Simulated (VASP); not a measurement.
Input of a VASP 6.6.1 run:

File INCAR:

```
SYSTEM = SnS2
  PREC = Accurate
  ENCUT = 400
  EDIFF = 1E-6
  ISMEAR = 0
  SIGMA = 0.02
  LREAL = .FALSE.
  LASPH = .TRUE.
  NELM = 120
  ALGO = Normal
  ISIF = 2
  LWAVE = .FALSE.
  LCHARG = .TRUE.
  LDIPOL = .TRUE.
  IDIPOL = 3
  DIPOL = 0.5 0.5 0.500
  GGA = PE
  IVDW = 12
  LELF = .TRUE.
  LVHAR = .TRUE.
  LVACPOTAV = .TRUE.
  NBANDS = 20
  GGA_COMPAT = .FALSE.
  NELMDL = -8
```

KPOINTS

```
regular mesh
0
G
  9 9 1
  0 0 0
```

POSCAR

```
SnS2
1.0
    3.4450000000      0.0000000000      0.0000000000
   -1.7225000000      2.9834575160      0.0000000000
    0.0000000000      0.0000000000     31.9155374534
S Sn
2 1
Direct
    0.0000000000      0.0000000000      0.4523103193
    0.6666666667      0.3333333333      0.5477183946
    0.3333333333      0.6666666667      0.5000147132
```

Potentials or basis: VASP PAW PBE potentials, release 64 (S, Sn_d).

Run with:

```bash
$ cat potpaw_PBE.64/S/POTCAR potpaw_PBE.64/Sn_d/POTCAR > POTCAR
$ mpirun -np 1 vasp_std > vasp.out
```

Question: Predict the largest force.

Answer: 0.485 eV/Å.

Question: Predict the ionisation potential of the upper face.

Answer: 6.21 eV.

Question: Estimate the dispersion energy per atom.

Answer: -0.262 eV.

Question: Estimate the band gap on the k mesh.

Answer: 1.54 eV, indirect (least direct gap 1.99 eV).

Forces on the atoms (eV/Å):
```
S    0.000  0.000 -0.485
S    0.000  0.000  0.485
Sn   0.000  0.000  0.000
```

Caveat: spin-orbit coupling is left out, which moves the levels of the heavy elements.

Run time: the PBE+D3(BJ) single point behind this (3 atoms in its input) took 1.9 min of wall time on one MPI rank of AMD EPYC 9R45 (Zen 5). The host was shared with other jobs.
